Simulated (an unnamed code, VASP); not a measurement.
## Two plane-wave programs on BiB

The input INCAR:

```
ALGO = Normal
EDIFF = 1E-7
EDIFFG = -0.005
ENCUT = 600
GGA = PE
IBRION = 2
ISIF = 3
ISMEAR = -1
LASPH = T
LCHARG = F
LREAL = F
LWAVE = F
NELM = 100
NSW = 100
PREC = Accurate
SIGMA = 0.05
```

The input KPOINTS:

```
k-points
0
Gamma
  12 12 12
```

File POSCAR:

```
BiB
1.0
    0.0000000000      2.4112715217      2.4112715217
    2.4112715217      0.0000000000      2.4112715217
    2.4112715217      2.4112715217      0.0000000000
B Bi
1 1
Direct
    0.0000000000      0.0000000000      0.0000000000
    0.5000000000      0.5000000000      0.5000000000
```

Input for the unnamed code:

```yaml
crystal:
  lattice:
    - [0.0, 2.4112715217, 2.4112715217]
    - [2.4112715217, 0.0, 2.4112715217]
    - [2.4112715217, 2.4112715217, 0.0]
  atoms:
    - { symbol: B, position: [0.0, 0.0, 0.0] }
    - { symbol: Bi, position: [0.5, 0.5, 0.5] }
kpoints:
  mp_grid: { grid: [12, 12, 12] }
scf:
  occupations: { method: fermi_dirac, width: 0.05 }
hamiltonian:
  xc: pbe
  pseudopotentials: { kind: paw }
output:
  forces: true
  stress: true
relax:
  f_tol: 0.005
  max_steps: 80
  cell: {}
```

Alike in both runs: task relaxation of cell and atoms; functional PBE; k mesh 12 × 12 × 12; occupations fermi-dirac, width 0.05 eV; no spin polarisation.

```csv
,VASP,unnamed code
version,VASP 6.6.1,unnamed code
potentials or method,"VASP PAW PBE potentials, release 64 (B, Bi_d)","PAW with the unnamed code's default frozen-core files, scalar-relativistic"
plane-wave cutoff (eV),600,420
valence electrons in the cell,18,18
```

|  | VASP | unnamed code | unnamed code less VASP |
| --- | --- | --- | --- |
| relaxed volume (Å³/atom) | 18.37 | 18.36 | -0.009 |
| relaxed cell length with the largest relative difference (Å) | 3.731 | 3.731 | -0.0006 |

Spin-orbit coupling is off throughout. Noted on VASP's run: the volume moved by over 15 %.
